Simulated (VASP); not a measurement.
# PbS (Fm-3m) in VASP: single point with HSE06

Aim: the single point of PbS with HSE06.

All numbers are computed with VASP 6.6.1; they aren't measurements. Logs are shortened: lines on timing, memory, paths and dates and some standing lists are left out, and cuts for length are marked.

## 1. The cell of the first run

It takes space group Fm-3m (No. 225, cubic). Conventional cell: a = 5.900 Å, b = 5.900 Å, c = 5.900 Å, α = 90.00°, β = 90.00°, γ = 90.00°. Within 3.9 Å of Pb (site symmetry m-3m) lie 6 S at 2.95 Å. Within 3.9 Å of S (site symmetry m-3m) lie 6 Pb at 2.95 Å.

## 2. Single point, HSE06

POSCAR reads:

```
PbS
1.0
    0.0000000000      2.9500000000      2.9500000000
    2.9500000000      0.0000000000      2.9500000000
    2.9500000000      2.9500000000      0.0000000000
Pb S
1 1
Direct
    0.0000000000      0.0000000000      0.0000000000
    0.5000000000      0.5000000000      0.5000000000
```

INCAR.step1 reads:

```
SYSTEM = PbS
PREC = Accurate ; ENCUT = 520
EDIFF = 1E-5 ; ISMEAR = -1
SIGMA = 0.05 ; LREAL = .False.
LASPH = .True. ; NELM = 60
ALGO = Normal ; ISIF = 2
LWAVE = .True. ; LCHARG = .False.
NBANDS = 17 ; GGA = PE
KPAR = 2
```

INCAR.step2 reads:

```
SYSTEM = PbS
PREC = Accurate ; ENCUT = 520
EDIFF = 1E-6 ; ISMEAR = -1
SIGMA = 0.05 ; LREAL = .False.
LASPH = .True. ; NELM = 60
ALGO = Normal ; ISIF = 2
LWAVE = .False. ; LCHARG = .False.
GGA = PE ; LHFCALC = .True.
HFSCREEN = 0.2079 ; PRECFOCK = Normal
NBANDS = 17 ; ISTART = 1
KPAR = 2
```

KPOINTS reads:

```
Automatic mesh
0
Gamma
  7 7 7
  0 0 0
```

Potentials or basis: VASP PAW PBE potentials, release 64 (Pb_d, S).

The run is started by

```
> cat potpaw_PBE.64/Pb_d/POTCAR potpaw_PBE.64/S/POTCAR > POTCAR
> cp INCAR.step1 INCAR
> mpirun -np 2 vasp_std > vasp.out
> cp INCAR.step2 INCAR
> mpirun -np 2 vasp_std > vasp.out
```

OUTCAR:

```text
SYSTEM = PbS
   PREC = Accurate
   ENCUT = 520
   EDIFF = 1E-6
   ISMEAR = -1
   LREAL = .False.
   LASPH = .True.
   NELM = 60
   ISIF = 2
   GGA = PE
   LHFCALC = .True.
   HFSCREEN = 0.2079
   PRECFOCK = Normal
   ISTART = 1

 ion  position               nearest neighbor table
   1  0.000  0.000  0.000-   2 2.95   2 2.95   2 2.95   2 2.95   2 2.95   2 2.95
   2  0.500  0.500  0.500-   1 2.95   1 2.95   1 2.95   1 2.95   1 2.95   1 2.95

  LATTYP: Found a face centered cubic cell.
 ALAT       =     5.9000000000

  Lattice vectors:

 A1 = (   0.0000000000,   2.9500000000,   2.9500000000)
 A2 = (   2.9500000000,   0.0000000000,   2.9500000000)
 A3 = (   2.9500000000,   2.9500000000,   0.0000000000)

Analysis of symmetry for initial positions (statically):
=====================================================================
 Subroutine PRICEL returns:
 Original cell was already a primitive cell.

 Routine SETGRP: Setting up the symmetry group for a
 face centered cubic supercell.

 Subroutine GETGRP returns: Found 48 space group operations
 (whereof 48 operations were pure point group operations)
 out of a pool of 48 trial point group operations.

The static configuration has the point symmetry O_h .

Analysis of symmetry for dynamics (positions and initial velocities):
=====================================================================
 Subroutine PRICEL returns:
 Original cell was already a primitive cell.

 Routine SETGRP: Setting up the symmetry group for a
 face centered cubic supercell.

 Subroutine GETGRP returns: Found 48 space group operations
 (whereof 48 operations were pure point group operations)
 out of a pool of 48 trial point group operations.

The dynamic configuration has the point symmetry O_h .

 Subroutine INISYM returns: Found 48 space group operations
 (whereof 48 operations are pure point group operations),
 and found     1 'primitive' translations

----------------------------------------------------------------------------------------

                                     Primitive cell

  volume of cell :      51.3448

  direct lattice vectors                    reciprocal lattice vectors
     0.000000000  2.950000000  2.950000000    -0.169491525  0.169491525  0.169491525
     2.950000000  0.000000000  2.950000000     0.169491525 -0.169491525  0.169491525
[... 85 lines left out ...]
   NFREE  =      0    steps in history (QN), initial steepest desc. (CG)
   ISIF   =      2    stress and relaxation
   ISYM   =      3    0-nonsym 1-usesym 2-fastsym
   POTIM  = 0.5000    time-step for ionic-motion
   TEBEG  =    0.0;   TEEND  =   0.0 temperature during run
   PSTRESS=    0.0 pullay stress
   NELECT =      20.0000    total number of electrons
   NUPDOWN=      -1.0000    fix difference up-down
   EMIN   =  10.00;   EMAX   =-10.00  energy-range for DOS
   EFERMI =   0.00;   METHOD = LEGACY
   ISMEAR =    -1;   SIGMA  =   0.05  broadening in eV -4-tet -1-fermi 0-gaus
   EFERMI_NEDOS =   21; number of points for ismear=-14 and -15
   IALGO  =     38    algorithm
   IMIX   =      1    mixing-type and parameters
     AMIX     =   0.40;   BMIX     =  1.00
     AMIX_MAG =   1.60;   BMIX_MAG =  1.00
  volume/ion in A,a.u.               =      25.67       173.25
  Fermi-wavevector in a.u.,A,eV,Ry     =   1.195601  2.259358 19.448997  1.429461
  Thomas-Fermi vector in A             =   2.331562
   LORBIT       =      0    0 simple, 1 ext, 2 COOP (PROOUT), +10 PAW based schemes
   GGA     = PE    functional components
   LHFCALC =     T    Hartree Fock is set to
   PRECFOCK=normal    Normal, Fast or Accurate (Low or Medium for compatibility)
   ENCUT4O =  -1.0   cutoff for four orbital integrals eV
   NKREDX  =     1    reduce k-point grid by
   NKREDY  =     1    reduce k-point grid by
   NKREDZ  =     1    reduce k-point grid by
   AEXX    =    0.2500 exact exchange contribution
   HFSCREEN=    0.2079 screening length (either q_TF or 0.3 A-1)
   HFSCREENC=   0.2079 screening length for correlation (either q_TF or 0.3 A-1)
   ENCUTFOCK=  -1.0 apply spherical cutoff to Coloumb kernel
   IVDW    =     0    specifies the selected vdW correction
   LEPSILON=     F    determine dielectric tensor
   LRPA    =     F    only Hartree local field effects (RPA)
 non-spin polarized calculation
  energy-cutoff  :      520.00
  volume of cell :       51.34
 maximum number of plane-waves:      1411
  NGX = 24; NGY = 24; NGZ = 24

 number of electron      19.9999996 magnetization

 Free energy of the ion-electron system (eV)
  ---------------------------------------------------
  ext. energy  EPLUGINS =         0.00000000
  ---------------------------------------------------
  free energy    TOTEN  =       -10.39636631 eV

  energy without entropy =      -10.39636612  energy(sigma->0) =      -10.39636621

 E-fermi :   6.1847     XC(G=0):  -8.1041

 val. band max:        5.5473915043   @ k =   0.4286   0.0000   0.0000
 cond. band min:       6.8219201874   @ k =   0.4286   0.0000   0.0000
 fundamental gap:      1.2745286830
 Fermi energy:         6.1846890350

 k-point     1 :       0.0000    0.0000    0.0000
  band No.  band energies     occupation
      1     -12.8626      2.00000
      2     -12.8626      2.00000
      3     -12.8626      2.00000
      4     -12.8595      2.00000
      5     -12.8595      2.00000
      6      -9.5523      2.00000
[... 377 lines left out ...]
      4     -12.8353      2.00000
      5     -12.8019      2.00000
      6      -7.6896      2.00000
[... 9 lines left out ...]
     16      18.5303      0.00000
     17      19.2166      0.00000

------------------------ aborting loop because EDIFF is reached ----------------------------------------

  FORCE on cell =-STRESS in cart. coord.  units (eV):
  Direction    XX          YY          ZZ          XY          YZ          ZX
  --------------------------------------------------------------------------------------
  -------------------------------------------------------------------------------------
  Total        0.6377658      0.6377658      0.6377658      0.0000000     -0.0000000     -0.0000000
  in kB       19.9010401     19.9010401     19.9010401      0.0000000     -0.0000000     -0.0000000
  external PRESSURE =      19.9010401 kB  Pullay stress =       0.0000000 kB

 VOLUME and BASIS-vectors are now :
 -----------------------------------------------------------------------------
  energy-cutoff  :      520.00
  volume of cell :       51.34
      direct lattice vectors                 reciprocal lattice vectors
     0.000000000  2.950000000  2.950000000    -0.169491525  0.169491525  0.169491525
     2.950000000  0.000000000  2.950000000     0.169491525 -0.169491525  0.169491525
     2.950000000  2.950000000  0.000000000     0.169491525  0.169491525 -0.169491525

 POSITION                                       TOTAL-FORCE (eV/Angst)
 -----------------------------------------------------------------------------------
      0.00000      0.00000      0.00000         0.000000     -0.000000      0.000000
      2.95000      2.95000      2.95000        -0.000000      0.000000     -0.000000
 -----------------------------------------------------------------------------------
    total drift:                                0.000001      0.000001     -0.000003

  FREE ENERGIE OF THE ION-ELECTRON SYSTEM (eV)
  ---------------------------------------------------
  free  energy   TOTEN  =       -10.3963663058 eV

  energy  without entropy=      -10.3963661186  energy(sigma->0) =      -10.39636621
```

OUTCAR.step1:

```text
SYSTEM = PbS
   PREC = Accurate
   ENCUT = 520
   EDIFF = 1E-5
   ISMEAR = -1
   LREAL = .False.
[... 614 lines left out ...]
      0.00000      0.00000      0.00000        -0.000000      0.000000      0.000000
      2.95000      2.95000      2.95000         0.000000     -0.000000     -0.000000
 -----------------------------------------------------------------------------------
    total drift:                                0.000000     -0.000000     -0.000000

  FREE ENERGIE OF THE ION-ELECTRON SYSTEM (eV)
  ---------------------------------------------------
  free  energy   TOTEN  =        -8.7439568997 eV

  energy  without entropy=       -8.7439525273  energy(sigma->0) =       -8.74395471
```

Wall time 32 min (2 MPI ranks of AMD EPYC 9R45 (Zen 5), shared host); peak memory 0.29 GiB.

Results:

```
Free energy : -10.3964 eV
Pressure    : 2.0 GPa
```

Caveat: this odd mesh misses L, so gap, dielectric constants and Born charges aren't listed; the PAW data sets were made with another functional, which shifts forces and pressure a little; spin-orbit coupling is left out, which moves the levels of the heavy elements.
